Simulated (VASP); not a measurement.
# BN (P6_3/mmc) in VASP: further runs

Runs on BN. Level: PBE+D3(BJ). Tasks: single point, relaxation of cell and atoms.

All numbers are computed with VASP 6.6.1; they aren't measurements. Logs are shortened: lines on timing, memory, paths and dates and some standing lists are left out, and cuts for length are marked.

## Step 1: The cell of the first run

Symmetry: P6_3/mmc, No. 194, hexagonal system. Conventional cell: a = 2.507 Å, b = 2.507 Å, c = 6.618 Å, α = 90.00°, β = 90.00°, γ = 120.00°. B (site symmetry -6m2) has 3 N at 1.45 Å within 1.9 Å. N (site symmetry -6m2) has 3 B at 1.45 Å within 1.9 Å.

## Step 2: Single point, PBE+D3(BJ)

The input, INCAR:

```
SYSTEM = BN
  ALGO = Normal
  EDIFF = 1E-6
  ENCUT = 600
  GGA = PE
  GGA_COMPAT = .FALSE.
  ISIF = 2
  ISMEAR = 0
  IVDW = 12
  LASPH = .TRUE.
  LCHARG = .FALSE.
  LREAL = .FALSE.
  LWAVE = .FALSE.
  NBANDS = 16
  NELM = 120
  PREC = Accurate
  SIGMA = 0.01
```

The input, KPOINTS:

```
k-points
0
G
  10 10 4
  0 0 0
```

The input, POSCAR:

```
BN
1.0
    2.5065301139      0.0000000000      0.0000000000
   -1.2532650570      2.1707187540      0.0000000000
    0.0000000000      0.0000000000      6.6179892190
B N
2 2
Direct
    0.3333333333      0.6666666667      0.2500000000
    0.6666666667      0.3333333333      0.7500000000
    0.6666666667      0.3333333333      0.2500000000
    0.3333333333      0.6666666667      0.7500000000
```

Potentials or basis: VASP PAW PBE potentials, release 64 (B, N).

Launch:

```bash
$ cat potpaw_PBE.64/B/POTCAR potpaw_PBE.64/N/POTCAR > POTCAR
$ mpirun -np 1 vasp_std > vasp.out
```

OUTCAR:

```text
SYSTEM = BN
   EDIFF = 1E-6
   ENCUT = 600
   GGA = PE
   ISIF = 2
   ISMEAR = 0
   IVDW = 12
   LASPH = .TRUE.
   LREAL = .FALSE.
   NELM = 120
   PREC = Accurate
 IVDW          = 12

 ion  position               nearest neighbor table
   1  0.333  0.667  0.250-   3 1.45   3 1.45   3 1.45
   2  0.667  0.333  0.750-   4 1.45   4 1.45   4 1.45
   3  0.667  0.333  0.250-   1 1.45   1 1.45   1 1.45
   4  0.333  0.667  0.750-   2 1.45   2 1.45   2 1.45

  LATTYP: Found a hexagonal cell.
 ALAT       =     2.5065301139
 C/A-ratio  =     2.6402991060

  Lattice vectors:

 A1 = (   2.5065301139,   0.0000000000,   0.0000000000)
 A2 = (  -1.2532650570,   2.1707187540,   0.0000000000)
 A3 = (   0.0000000000,   0.0000000000,   6.6179892190)

Analysis of symmetry for initial positions (statically):
=====================================================================
 Subroutine PRICEL returns:
 Original cell was already a primitive cell.

 Routine SETGRP: Setting up the symmetry group for a
 hexagonal supercell.

 Subroutine GETGRP returns: Found 24 space group operations
 (whereof 12 operations were pure point group operations)
 out of a pool of 24 trial point group operations.

The static configuration has the point symmetry D_3d.
 The point group associated with its full space group is D_6h.

Analysis of symmetry for dynamics (positions and initial velocities):
=====================================================================
 Subroutine PRICEL returns:
 Original cell was already a primitive cell.

 Routine SETGRP: Setting up the symmetry group for a
 hexagonal supercell.

 Subroutine GETGRP returns: Found 24 space group operations
 (whereof 12 operations were pure point group operations)
 out of a pool of 24 trial point group operations.

The dynamic configuration has the point symmetry D_3d.
 The point group associated with its full space group is D_6h.

 Subroutine INISYM returns: Found 24 space group operations
 (whereof 12 operations are pure point group operations),
 and found     1 'primitive' translations

----------------------------------------------------------------------------------------

                                     Primitive cell

  volume of cell :      36.0083

  direct lattice vectors                    reciprocal lattice vectors
     2.506530114  0.000000000  0.000000000     0.398957904  0.230338453  0.000000000
    -1.253265057  2.170718754  0.000000000     0.000000000  0.460676906  0.000000000
     0.000000000  0.000000000  6.617989219     0.000000000  0.000000000  0.151103298

  length of vectors
     2.506530114  2.506530114  6.617989219     0.460676906  0.460676906  0.151103298

  position of ions in fractional coordinates (direct lattice)
     0.333333333  0.666666667  0.250000000
     0.666666667  0.333333333  0.750000000
     0.666666667  0.333333333  0.250000000
     0.333333333  0.666666667  0.750000000

  ion indices of the primitive-cell ions
   primitive index   ion index
                 1           1
                 2           2
                 3           3
                 4           4

----------------------------------------------------------------------------------------

 KPOINTS: k-points

Automatic generation of k-mesh.
 Grid dimensions read from file:
 generate k-points for:   10   10    4

 Generating k-lattice:

  Cartesian coordinates                     Fractional coordinates (reciprocal lattice)
     0.039895790  0.023033845  0.000000000     0.100000000 -0.000000000  0.000000000
     0.000000000  0.046067691  0.000000000     0.000000000  0.100000000  0.000000000
     0.000000000  0.000000000  0.037775825     0.000000000  0.000000000  0.250000000

  Length of vectors
     0.046067691  0.046067691  0.037775825

  Shift w.r.t. Gamma in fractional coordinates (k-lattice)
     0.000000000  0.000000000  0.000000000

 Subroutine IBZKPT returns following result:
 ===========================================

 Found     42 irreducible k-points:

 Following reciprocal coordinates:
            Coordinates               Weight
  0.000000  0.000000  0.000000      1.000000
  0.100000 -0.000000  0.000000      6.000000
  0.200000 -0.000000  0.000000      6.000000
  0.300000 -0.000000  0.000000      6.000000
  0.400000  0.000000  0.000000      6.000000
  0.500000 -0.000000  0.000000      3.000000
[... 16 lines left out ...]
  0.300000  0.100000  0.250000     24.000000
  0.400000  0.100000  0.250000     24.000000
 [... further k-points ...]
   k-points           NKPTS =     42   k-points in BZ     NKDIM =     42   number of bands    NBANDS=     16
   number of dos      NEDOS =    301   number of ions     NIONS =      4
   total plane-waves  NPLWV =  21600
   dimension x,y,z NGX =    20 NGY =   20 NGZ =   54
   dimension x,y,z NGXF=    40 NGYF=   40 NGZF=  108
   ions per type =               2   2
   NGX,Y,Z   is equivalent  to a cutoff of  13.27, 13.27, 13.56 a.u.
   NGXF,Y,Z  is equivalent  to a cutoff of  26.53, 26.53, 27.13 a.u.
 SYSTEM =  BN
   PREC   = accura    normal or accurate (medium, high low for compatibility)
   ISTART =      0    job   : 0-new  1-cont  2-samecut
   ICHARG =      2    charge: 1-file 2-atom 10-const
   ISPIN  =      1    spin polarized calculation?
   LNONCOLLINEAR =      F non collinear calculations
   LSORBIT =      F    spin-orbit coupling
   LASPH  =      T    aspherical Exc in radial PAW
   ENCUT  =  600.0 eV  44.10 Ry    6.64 a.u.   5.01  5.01 13.22*2*pi/ulx,y,z
   NELM   =    120;   NELMIN=  2; NELMDL= -5     # of ELM steps
   EDIFF  = 0.1E-05   stopping-criterion for ELM
   LREAL  =      F    real-space projection
   EDIFFG = 0.1E-04   stopping-criterion for IOM
   NSW    =      0    number of steps for IOM
   IBRION =     -1    ionic relax: 0-MD 1-quasi-New 2-CG
   NFREE  =      0    steps in history (QN), initial steepest desc. (CG)
   ISIF   =      2    stress and relaxation
   ISYM   =      2    0-nonsym 1-usesym 2-fastsym
   POTIM  = 0.5000    time-step for ionic-motion
   TEBEG  =    0.0;   TEEND  =   0.0 temperature during run
   PSTRESS=    0.0 pullay stress
   NELECT =      16.0000    total number of electrons
   NUPDOWN=      -1.0000    fix difference up-down
   EMIN   =  10.00;   EMAX   =-10.00  energy-range for DOS
   EFERMI =   0.00;   METHOD = LEGACY
   ISMEAR =     0;   SIGMA  =   0.01  broadening in eV -4-tet -1-fermi 0-gaus
   EFERMI_NEDOS =   21; number of points for ismear=-14 and -15
   IALGO  =     38    algorithm
   IMIX   =      4    mixing-type and parameters
     AMIX     =   0.40;   BMIX     =  1.00
     AMIX_MAG =   1.60;   BMIX_MAG =  1.00
  volume/ion in A,a.u.               =       9.00        60.75
  Fermi-wavevector in a.u.,A,eV,Ry     =   1.249244  2.360729 21.233400  1.560611
  Thomas-Fermi vector in A             =   2.383294
   LORBIT       =      0    0 simple, 1 ext, 2 COOP (PROOUT), +10 PAW based schemes
   GGA     = PE    functional components
   LHFCALC =     F    Hartree Fock is set to
   AEXX    =    0.0000 exact exchange contribution
   IVDW    =    12    specifies the selected vdW correction
   LEPSILON=     F    determine dielectric tensor
   LRPA    =     F    only Hartree local field effects (RPA)
 non-spin polarized calculation
 Gauss-broadening in eV      SIGMA  =   0.01
  energy-cutoff  :      600.00
  volume of cell :       36.01
 maximum number of plane-waves:      1224
 NGX is ok and might be reduce to    20

 number of electron      15.9999998 magnetization

 Free energy of the ion-electron system (eV)
  ---------------------------------------------------
  ext. energy  EPLUGINS =         0.00000000
  ---------------------------------------------------
  free energy    TOTEN  =       -35.15847972 eV

  energy without entropy =      -35.15847972  energy(sigma->0) =      -35.15847972

 E-fermi :   2.4664     XC(G=0): -10.0863

 val. band max:        2.3324991556   @ k =   0.3000   0.3000   0.0000
 cond. band min:       6.5535008862   @ k =   0.5000  -0.0000   0.0000
 fundamental gap:      4.2210017306
 Fermi energy:         2.4664273703

 k-point     1 :       0.0000    0.0000    0.0000
  band No.  band energies     occupation
      1     -15.4974      2.00000
      2     -15.1953      2.00000
      3      -3.9266      2.00000
      4      -1.7640      2.00000
      5       0.9529      2.00000
      6       0.9529      2.00000
[... 8 lines left out ...]
     15      14.4853      0.00000
     16      15.2824      0.00000

 k-point     2 :       0.1000   -0.0000    0.0000
  band No.  band energies     occupation
      1     -15.3024      2.00000
      2     -15.0070      2.00000
      3      -3.6588      2.00000
      4      -1.5241      2.00000
      5       0.1655      2.00000
      6       0.1998      2.00000
[... 8 lines left out ...]
     15      14.7744      0.00000
     16      15.1644      0.00000

 k-point     3 :       0.2000   -0.0000    0.0000
  band No.  band energies     occupation
      1     -14.7328      2.00000
      2     -14.4583      2.00000
      3      -2.8699      2.00000
      4      -1.7162      2.00000
      5      -1.6665      2.00000
      6      -0.8273      2.00000
[... 8 lines left out ...]
     15      16.8571      0.00000
     16      16.9735      0.00000

 k-point     4 :       0.3000   -0.0000    0.0000
  band No.  band energies     occupation
      1     -13.8521      2.00000
      2     -13.6165      2.00000
      3      -3.9103      2.00000
      4      -3.8332      2.00000
      5      -1.6199      2.00000
      6      -1.0689      2.00000
[... 8 lines left out ...]
     15      17.8891      0.00000
     16      19.7878      0.00000
[... 324 lines left out ...]
 k-point    22 :       0.2000    0.1000    0.2500
  band No.  band energies     occupation
      1     -14.1548      2.00000
      2     -13.9765      2.00000
      3      -2.9070      2.00000
      4      -2.8688      2.00000
      5      -1.8533      2.00000
      6      -1.1276      2.00000
[... 8 lines left out ...]
     15      17.4266      0.00000
     16      17.5427      0.00000

 k-point    23 :       0.3000    0.1000    0.2500
  band No.  band energies     occupation
      1     -13.1974      2.00000
      2     -13.0559      2.00000
      3      -4.8754      2.00000
      4      -4.8194      2.00000
      5      -1.9212      2.00000
      6      -1.8722      2.00000
[... 8 lines left out ...]
     15      18.1545      0.00000
     16      19.7215      0.00000

 k-point    24 :       0.4000    0.1000    0.2500
  band No.  band energies     occupation
      1     -12.3489      2.00000
      2     -12.2735      2.00000
      3      -6.2728      2.00000
      4      -6.2178      2.00000
      5      -2.3424      2.00000
      6      -2.2904      2.00000
[... 8 lines left out ...]
     15      17.5807      0.00000
     16      20.5541      0.00000

 [... further k-points ...]

------------------------ aborting loop because EDIFF is reached ----------------------------------------

 Edisp (eV)   -0.56576

 E8    (eV) :    -0.1657

  FORCE on cell =-STRESS in cart. coord.  units (eV):
  Direction    XX          YY          ZZ          XY          YZ          ZX
  --------------------------------------------------------------------------------------
  -------------------------------------------------------------------------------------
  Total      -0.01444    -0.01444    -0.05695     0.00000     0.00000    -0.00000
  in kB      -0.64265    -0.64265    -2.53417     0.00000     0.00000    -0.00000
  external pressure =       -1.27 kB  Pullay stress =        0.00 kB

 VOLUME and BASIS-vectors are now :
 -----------------------------------------------------------------------------
  energy-cutoff  :      600.00
  volume of cell :       36.01
      direct lattice vectors                 reciprocal lattice vectors
     2.506530114  0.000000000  0.000000000     0.398957904  0.230338453  0.000000000
    -1.253265057  2.170718754  0.000000000     0.000000000  0.460676906  0.000000000
     0.000000000  0.000000000  6.617989219     0.000000000  0.000000000  0.151103298

 POSITION                                       TOTAL-FORCE (eV/Angst)
 -----------------------------------------------------------------------------------
     -0.00000      1.44715      1.65450        -0.000000      0.000000      0.000000
      1.25327      0.72357      4.96349         0.000000     -0.000000      0.000000
      1.25327      0.72357      1.65450        -0.000000     -0.000000      0.000000
     -0.00000      1.44715      4.96349         0.000000      0.000000      0.000000
 -----------------------------------------------------------------------------------
    total drift:                               -0.000000      0.000000     -0.000000

  FREE ENERGIE OF THE ION-ELECTRON SYSTEM (eV)
  ---------------------------------------------------
  free  energy   TOTEN  =       -35.7242408825 eV

  energy  without entropy=      -35.7242408825  energy(sigma->0) =      -35.72424088
```

It took 31 s on 1 thread of Intel Xeon 8481C, shared host; peak memory 0.17 GiB.

Results:

- Free energy: -35.7242 eV
- Pressure: -0.1 GPa
- Band gap on the k mesh: 4.22 eV (least direct gap 4.66 eV)
- Dispersion energy per atom: -0.141 eV

Stress tensor (GPa, compression positive):
```
-0.06  0.00  0.00
 0.00 -0.06  0.00
 0.00  0.00 -0.25
```

A k mesh can miss the band edges.

## Step 3: Single point, PBE+D3(BJ)

This run uses another cell than the first one, of 8.21 Å³/atom.

The input, INCAR:

```
SYSTEM = BN
PREC = Accurate
ENCUT = 600
EDIFF = 1E-6
ISMEAR = 0
SIGMA = 0.01
LREAL = .False.
LASPH = .True.
NELM = 120
ALGO = Normal
ISIF = 2
LWAVE = .False.
LCHARG = .False.
GGA = PE
IVDW = 12
NBANDS = 16
GGA_COMPAT = .False.
```

The input, KPOINTS:

```
Automatic mesh
0
Gamma
  10 10 4
  0 0 0
```

The input, POSCAR:

```
BN
1.0
    2.4979194698      0.0000000000      0.0000000000
   -1.2489597349      2.1632617175      0.0000000000
    0.0000000000      0.0000000000      6.0768994059
B N
2 2
Direct
    0.3333333333      0.6666666667      0.2500000000
    0.6666666667      0.3333333333      0.7500000000
    0.6666666667      0.3333333333      0.2500000000
    0.3333333333      0.6666666667      0.7500000000
```

Potentials or basis: VASP PAW PBE potentials, release 64 (B, N).

Launch:

```bash
$ cat potpaw_PBE.64/B/POTCAR potpaw_PBE.64/N/POTCAR > POTCAR
$ mpirun -np 1 vasp_std > vasp.out
```

It took 17 s on 1 thread of Intel Xeon 8481C, shared host; peak memory 0.17 GiB.

Results (log left out):

* Free energy: -35.6898 eV
* Pressure: 3.9 GPa
* Band gap on the k mesh: 4.12 eV (least direct gap 4.42 eV)
* Dispersion energy per atom: -0.158 eV

Stress tensor (GPa, compression positive):
```
3.95 0.00 0.00
0.00 3.95 0.00
0.00 0.00 3.72
```

Levels at points of the mesh, in eV from the valence-band top:
```csv
k point,band 4,band 5,band 6,band 7,band 8,band 9,band 10,band 11,band 12,band 13
"(0.00, 0.00, 0.00)",-3.58,-1.41,-1.41,-1.33,-1.33,5.87,11.29,11.47,11.47,11.71
"(0.50, 0.00, 0.00)",-8.91,-4.26,-4.12,-1.86,-0.30,4.12,6.06,9.65,9.85,13.16
"(0.00, 0.00, 0.50)",-5.39,-1.37,-1.37,-1.37,-1.37,8.72,8.72,11.59,11.59,11.59
"(0.50, 0.00, 0.50)",-8.99,-4.19,-4.19,-1.01,-1.01,4.66,4.66,9.98,9.98,14.12
```

Caveat: the cell stands under pressure.

[end of part 1 of 2]
